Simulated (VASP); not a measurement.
# TePb (Fm-3m) in VASP: a series of runs

TePb is run at these levels: PBE; tasks: single point.

All numbers are computed with VASP 6.6.1; they aren't measurements. Logs are shortened: lines on timing, memory, paths and dates and some standing lists are left out, and cuts for length are marked.

## (1) The cell of the first run

It takes space group Fm-3m (No. 225, cubic). Conventional cell: a = 6.462 Å, b = 6.462 Å, c = 6.462 Å, α = 90.00°, β = 90.00°, γ = 90.00°. Te (site symmetry m-3m) has 6 Pb at 3.23 Å within 4.3 Å. Within 4.3 Å of Pb (site symmetry m-3m) lie 6 Te at 3.23 Å.

## (2) Single point, PBE

Contents of INCAR:

```
SYSTEM = TePb
ALGO = Normal
EDIFF = 1E-6
ENCUT = 500
GGA = PE
GGA_COMPAT = .False.
ISIF = 2
ISMEAR = 0
LASPH = .True.
LCHARG = .True.
LELF = .True.
LREAL = .False.
LVHAR = .True.
LWAVE = .False.
NBANDS = 17
NELM = 120
PREC = Accurate
SIGMA = 0.02
```

Contents of KPOINTS:

```
k-points
0
Gamma
  10 10 10
  0 0 0
```

Contents of POSCAR:

```
TePb
1.0
    0.0000000000      3.2310000000      3.2310000000
    3.2310000000      0.0000000000      3.2310000000
    3.2310000000      3.2310000000      0.0000000000
Te Pb
1 1
Direct
    0.5000000000      0.5000000000      0.5000000000
    0.0000000000      0.0000000000      0.0000000000
```

Potentials or basis: VASP PAW PBE potentials, release 64 (Te, Pb_d).

The run is started by

```sh
$ cat potpaw_PBE.64/Te/POTCAR potpaw_PBE.64/Pb_d/POTCAR > POTCAR
$ mpirun -np 1 vasp_std > vasp.out
```

OUTCAR:

```text
SYSTEM = TePb
   EDIFF = 1E-6
   ENCUT = 500
   GGA = PE
   ISIF = 2
   ISMEAR = 0
   LASPH = .True.
   LREAL = .False.
   NELM = 120
   PREC = Accurate

 ion  position               nearest neighbor table
   1  0.500  0.500  0.500-   2 3.23   2 3.23   2 3.23   2 3.23   2 3.23   2 3.23
   2  0.000  0.000  0.000-   1 3.23   1 3.23   1 3.23   1 3.23   1 3.23   1 3.23

  LATTYP: Found a face centered cubic cell.
 ALAT       =     6.4620000000

  Lattice vectors:

 A1 = (   0.0000000000,   3.2310000000,   3.2310000000)
 A2 = (   3.2310000000,   0.0000000000,   3.2310000000)
 A3 = (   3.2310000000,   3.2310000000,   0.0000000000)

Analysis of symmetry for initial positions (statically):
=====================================================================
 Subroutine PRICEL returns:
 Original cell was already a primitive cell.

 Routine SETGRP: Setting up the symmetry group for a
 face centered cubic supercell.

 Subroutine GETGRP returns: Found 48 space group operations
 (whereof 48 operations were pure point group operations)
 out of a pool of 48 trial point group operations.

The static configuration has the point symmetry O_h .

Analysis of symmetry for dynamics (positions and initial velocities):
=====================================================================
 Subroutine PRICEL returns:
 Original cell was already a primitive cell.

 Routine SETGRP: Setting up the symmetry group for a
 face centered cubic supercell.

 Subroutine GETGRP returns: Found 48 space group operations
 (whereof 48 operations were pure point group operations)
 out of a pool of 48 trial point group operations.

The dynamic configuration has the point symmetry O_h .

 Subroutine INISYM returns: Found 48 space group operations
 (whereof 48 operations are pure point group operations),
 and found     1 'primitive' translations

----------------------------------------------------------------------------------------

                                     Primitive cell

  volume of cell :      67.4592

  direct lattice vectors                    reciprocal lattice vectors
     0.000000000  3.231000000  3.231000000    -0.154750851  0.154750851  0.154750851
     3.231000000  0.000000000  3.231000000     0.154750851 -0.154750851  0.154750851
     3.231000000  3.231000000  0.000000000     0.154750851  0.154750851 -0.154750851

  length of vectors
     4.569324020  4.569324020  4.569324020     0.268036337  0.268036337  0.268036337

  position of ions in fractional coordinates (direct lattice)
     0.500000000  0.500000000  0.500000000
     0.000000000  0.000000000  0.000000000

  ion indices of the primitive-cell ions
   primitive index   ion index
                 1           1
                 2           2

----------------------------------------------------------------------------------------

 KPOINTS: k-points

Automatic generation of k-mesh.
 Grid dimensions read from file:
 generate k-points for:   10   10   10

 Generating k-lattice:

  Cartesian coordinates                     Fractional coordinates (reciprocal lattice)
    -0.015475085  0.015475085  0.015475085     0.100000000  0.000000000  0.000000000
     0.015475085 -0.015475085  0.015475085     0.000000000  0.100000000  0.000000000
     0.015475085  0.015475085 -0.015475085     0.000000000  0.000000000  0.100000000

  Length of vectors
     0.026803634  0.026803634  0.026803634

  Shift w.r.t. Gamma in fractional coordinates (k-lattice)
     0.000000000  0.000000000  0.000000000

 Subroutine IBZKPT returns following result:
 ===========================================

 Found     47 irreducible k-points:

 Following reciprocal coordinates:
            Coordinates               Weight
  0.000000  0.000000  0.000000      1.000000
  0.100000  0.000000  0.000000      8.000000
  0.200000  0.000000  0.000000      8.000000
  0.300000  0.000000  0.000000      8.000000
  0.400000  0.000000  0.000000      8.000000
  0.500000  0.000000  0.000000      4.000000
[... 16 lines left out ...]
  0.300000  0.300000  0.000000      6.000000
  0.400000  0.300000  0.000000     24.000000
 [... further k-points ...]
   k-points           NKPTS =     47   k-points in BZ     NKDIM =     47   number of bands    NBANDS=     17
   number of dos      NEDOS =    301   number of ions     NIONS =      2
   total plane-waves  NPLWV =  46656
   dimension x,y,z NGX =    36 NGY =   36 NGZ =   36
   dimension x,y,z NGXF=    72 NGYF=   72 NGZF=   72
   ions per type =               1   1
   NGX,Y,Z   is equivalent  to a cutoff of  13.10, 13.10, 13.10 a.u.
   NGXF,Y,Z  is equivalent  to a cutoff of  26.20, 26.20, 26.20 a.u.
 SYSTEM =  TePb
   PREC   = accura    normal or accurate (medium, high low for compatibility)
   ISTART =      0    job   : 0-new  1-cont  2-samecut
   ICHARG =      2    charge: 1-file 2-atom 10-const
   ISPIN  =      1    spin polarized calculation?
   LNONCOLLINEAR =      F non collinear calculations
   LSORBIT =      F    spin-orbit coupling
   LASPH  =      T    aspherical Exc in radial PAW
   ENCUT  =  500.0 eV  36.75 Ry    6.06 a.u.   8.33  8.33  8.33*2*pi/ulx,y,z
   NELM   =    120;   NELMIN=  2; NELMDL= -5     # of ELM steps
   EDIFF  = 0.1E-05   stopping-criterion for ELM
   LREAL  =      F    real-space projection
   EDIFFG = 0.1E-04   stopping-criterion for IOM
   NSW    =      0    number of steps for IOM
   IBRION =     -1    ionic relax: 0-MD 1-quasi-New 2-CG
   NFREE  =      0    steps in history (QN), initial steepest desc. (CG)
   ISIF   =      2    stress and relaxation
   ISYM   =      2    0-nonsym 1-usesym 2-fastsym
   POTIM  = 0.5000    time-step for ionic-motion
   TEBEG  =    0.0;   TEEND  =   0.0 temperature during run
   PSTRESS=    0.0 pullay stress
   NELECT =      20.0000    total number of electrons
   NUPDOWN=      -1.0000    fix difference up-down
   EMIN   =  10.00;   EMAX   =-10.00  energy-range for DOS
   EFERMI =   0.00;   METHOD = LEGACY
   ISMEAR =     0;   SIGMA  =   0.02  broadening in eV -4-tet -1-fermi 0-gaus
   EFERMI_NEDOS =   21; number of points for ismear=-14 and -15
   IALGO  =     38    algorithm
   IMIX   =      4    mixing-type and parameters
     AMIX     =   0.40;   BMIX     =  1.00
     AMIX_MAG =   1.60;   BMIX_MAG =  1.00
  volume/ion in A,a.u.               =      33.73       227.62
  Fermi-wavevector in a.u.,A,eV,Ry     =   1.091619  2.062861 16.213147  1.191633
  Thomas-Fermi vector in A             =   2.227868
   LORBIT       =      0    0 simple, 1 ext, 2 COOP (PROOUT), +10 PAW based schemes
   GGA     = PE    functional components
   LHFCALC =     F    Hartree Fock is set to
   AEXX    =    0.0000 exact exchange contribution
   IVDW    =     0    specifies the selected vdW correction
   LEPSILON=     F    determine dielectric tensor
   LRPA    =     F    only Hartree local field effects (RPA)
 non-spin polarized calculation
 Gauss-broadening in eV      SIGMA  =   0.02
  energy-cutoff  :      500.00
  volume of cell :       67.46
 maximum number of plane-waves:      1736
 NGX is ok and might be reduce to    36

 number of electron      20.0000003 magnetization

 Free energy of the ion-electron system (eV)
  ---------------------------------------------------
  ext. energy  EPLUGINS =         0.00000000
  ---------------------------------------------------
  free energy    TOTEN  =        -7.50146407 eV

  energy without entropy =       -7.50146407  energy(sigma->0) =       -7.50146407

 E-fermi :   5.7513     XC(G=0):  -9.3002

 val. band max:        5.6257425259   @ k =   0.5000   0.0000   0.0000
 cond. band min:       6.3612783787   @ k =   0.5000   0.0000   0.0000
 fundamental gap:      0.7355358528
 Fermi energy:         5.7512549829

 k-point     1 :       0.0000    0.0000    0.0000
  band No.  band energies     occupation
      1     -11.0955      2.00000
      2     -11.0955      2.00000
      3     -11.0864      2.00000
      4     -11.0864      2.00000
      5     -11.0864      2.00000
      6      -6.3941      2.00000
[... 9 lines left out ...]
     16      11.4209      0.00000
     17      12.9903      0.00000

 k-point     2 :       0.1000    0.0000    0.0000
  band No.  band energies     occupation
      1     -11.0967      2.00000
      2     -11.0967      2.00000
      3     -11.0861      2.00000
      4     -11.0850      2.00000
      5     -11.0850      2.00000
      6      -6.3082      2.00000
[... 9 lines left out ...]
     16      11.6124      0.00000
     17      13.7238      0.00000

 k-point     3 :       0.2000    0.0000    0.0000
  band No.  band energies     occupation
      1     -11.1003      2.00000
      2     -11.1003      2.00000
      3     -11.0855      2.00000
      4     -11.0808      2.00000
      5     -11.0808      2.00000
      6      -6.0563      2.00000
[... 9 lines left out ...]
     16      12.1368      0.00000
     17      15.1393      0.00000

 k-point     4 :       0.3000    0.0000    0.0000
  band No.  band energies     occupation
      1     -11.1050      2.00000
      2     -11.1050      2.00000
      3     -11.0847      2.00000
      4     -11.0753      2.00000
      5     -11.0753      2.00000
      6      -5.6639      2.00000
[... 9 lines left out ...]
     16      12.9551      0.00000
     17      16.5397      0.00000

 k-point     5 :       0.4000    0.0000    0.0000
  band No.  band energies     occupation
      1     -11.1090      2.00000
      2     -11.1090      2.00000
      3     -11.0842      2.00000
      4     -11.0707      2.00000
      5     -11.0707      2.00000
      6      -5.2105      2.00000
[... 9 lines left out ...]
     16      14.0101      0.00000
     17      16.0324      0.00000

 k-point     6 :       0.5000    0.0000    0.0000
  band No.  band energies     occupation
      1     -11.1105      2.00000
      2     -11.1105      2.00000
      3     -11.0841      2.00000
      4     -11.0690      2.00000
      5     -11.0690      2.00000
      6      -4.9595      2.00000
[... 9 lines left out ...]
     16      14.8658      0.00000
     17      14.8702      0.00000

 k-point     7 :       0.1000    0.1000    0.0000
  band No.  band energies     occupation
      1     -11.0995      2.00000
      2     -11.0945      2.00000
      3     -11.0873      2.00000
      4     -11.0841      2.00000
      5     -11.0841      2.00000
      6      -6.2795      2.00000
[... 9 lines left out ...]
     16      11.9558      0.00000
     17      13.4650      0.00000

 k-point     8 :       0.2000    0.1000    0.0000
  band No.  band energies     occupation
      1     -11.1044      2.00000
      2     -11.0953      2.00000
      3     -11.0874      2.00000
      4     -11.0812      2.00000
      5     -11.0802      2.00000
      6      -6.0832      2.00000
[... 9 lines left out ...]
     16      12.5478      0.00000
     17      14.2136      0.00000
[... 203 lines left out ...]
      1     -11.1255      2.00000
      2     -11.1008      2.00000
      3     -11.0840      2.00000
      4     -11.0718      2.00000
      5     -11.0667      2.00000
      6      -4.8973      2.00000
[... 9 lines left out ...]
     16      15.1176      0.00000
     17      15.7517      0.00000

 k-point    20 :      -0.4000    0.2000    0.0000
  band No.  band energies     occupation
      1     -11.1215      2.00000
      2     -11.1047      2.00000
      3     -11.0804      2.00000
      4     -11.0731      2.00000
      5     -11.0684      2.00000
      6      -4.8171      2.00000
[... 9 lines left out ...]
     16      13.9642      0.00000
     17      16.4289      0.00000

 k-point    21 :      -0.3000    0.2000    0.0000
  band No.  band energies     occupation
      1     -11.1143      2.00000
      2     -11.1066      2.00000
      3     -11.0805      2.00000
      4     -11.0734      2.00000
      5     -11.0725      2.00000
      6      -5.1271      2.00000
[... 9 lines left out ...]
     16      14.3292      0.00000
     17      15.4231      0.00000

 k-point    22 :      -0.2000    0.2000    0.0000
  band No.  band energies     occupation
      1     -11.1067      2.00000
      2     -11.1063      2.00000
      3     -11.0832      2.00000
      4     -11.0770      2.00000
      5     -11.0739      2.00000
      6      -5.5368      2.00000
[... 9 lines left out ...]
     16      14.3023      0.00000
     17      14.7903      0.00000

 k-point    23 :       0.3000    0.3000    0.0000
  band No.  band energies     occupation
      1     -11.1314      2.00000
      2     -11.0929      2.00000
      3     -11.0882      2.00000
      4     -11.0698      2.00000
      5     -11.0698      2.00000
      6      -5.4477      2.00000
[... 9 lines left out ...]
     16      14.5392      0.00000
     17      14.9184      0.00000

 k-point    24 :       0.4000    0.3000    0.0000
  band No.  band energies     occupation
      1     -11.1392      2.00000
      2     -11.0927      2.00000
      3     -11.0888      2.00000
      4     -11.0670      2.00000
      5     -11.0659      2.00000
      6      -5.1384      2.00000
[... 9 lines left out ...]
     16      15.2770      0.00000
     17      15.7922      0.00000

 [... further k-points ...]

------------------------ aborting loop because EDIFF is reached ----------------------------------------

  FORCE on cell =-STRESS in cart. coord.  units (eV):
  Direction    XX          YY          ZZ          XY          YZ          ZX
  --------------------------------------------------------------------------------------
  -------------------------------------------------------------------------------------
  Total        0.8723717      0.8723717      0.8723717     -0.0000000      0.0000000     -0.0000000
  in kB       20.7191184     20.7191184     20.7191184     -0.0000000      0.0000000     -0.0000000
  external PRESSURE =      20.7191184 kB  Pullay stress =       0.0000000 kB

 VOLUME and BASIS-vectors are now :
 -----------------------------------------------------------------------------
  energy-cutoff  :      500.00
  volume of cell :       67.46
      direct lattice vectors                 reciprocal lattice vectors
     0.000000000  3.231000000  3.231000000    -0.154750851  0.154750851  0.154750851
     3.231000000  0.000000000  3.231000000     0.154750851 -0.154750851  0.154750851
     3.231000000  3.231000000  0.000000000     0.154750851  0.154750851 -0.154750851

 POSITION                                       TOTAL-FORCE (eV/Angst)
 -----------------------------------------------------------------------------------
      3.23100      3.23100      3.23100         0.000000      0.000000     -0.000000
      0.00000      0.00000      0.00000        -0.000000      0.000000      0.000000
 -----------------------------------------------------------------------------------
    total drift:                               -0.000000      0.000000      0.000000

  FREE ENERGIE OF THE ION-ELECTRON SYSTEM (eV)
  ---------------------------------------------------
  free  energy   TOTEN  =        -7.5014640711 eV

  energy  without entropy=       -7.5014640711  energy(sigma->0) =       -7.50146407
```

Run time: 70 s. Hardware: 1 thread of Intel Xeon 8481C, shared host; peak memory 0.23 GiB.

What came out:

* Free energy: -7.5015 eV
* Pressure: 2.1 GPa
* Band gap on the k mesh: 0.74 eV

Caveat: spin-orbit coupling is left out, which moves the levels of the heavy elements. A k mesh can miss the band edges.

## (3) Single point, PBE

Contents of INCAR:

```
  PREC = Accurate
  ENCUT = 500
  EDIFF = 1E-6
  ISMEAR = 0
  SIGMA = 0.02
  LREAL = F
  LASPH = T
  NELM = 120
  ALGO = Normal
  ISIF = 2
  LWAVE = F
  LCHARG = T
  GGA = PE
  LELF = T
  LVHAR = T
  NBANDS = 17
  GGA_COMPAT = F
```

Contents of KPOINTS:

```
Automatic mesh
0
Gamma
  12 12 12
```

POSCAR is that of step 2.

Potentials or basis: VASP PAW PBE potentials, release 64 (Te, Pb_d).

The run is started by

```sh
$ cat potpaw_PBE.64/Te/POTCAR potpaw_PBE.64/Pb_d/POTCAR > POTCAR
$ mpirun -np 1 vasp_std > vasp.out
```

Wall time 75 s (1 thread of Intel Xeon 8481C, shared host); peak memory 0.25 GiB.

Results (log left out):

* Free energy: -7.5015 eV
* Pressure: 2.1 GPa
* Band gap on the k mesh: 0.74 eV

Levels at points of the mesh, in eV from the valence-band top:
| k point | band 7 | band 8 | band 9 | band 10 | band 11 | band 12 | band 13 | band 14 |
| --- | --- | --- | --- | --- | --- | --- | --- | --- |
| (0.00, 0.00, 0.00) | -5.60 | -1.35 | -1.35 | -1.35 | 4.08 | 4.08 | 4.08 | 5.80 |
| (0.50, 0.00, 0.00) | -8.59 | -0.89 | -0.89 | 0.00 | 0.74 | 1.27 | 1.27 | 8.39 |
| (0.50, 0.50, 0.00) | -7.29 | -4.50 | -2.80 | -2.80 | 3.29 | 5.48 | 5.48 | 6.71 |

Caveat: spin-orbit coupling is left out, which moves the levels of the heavy elements.
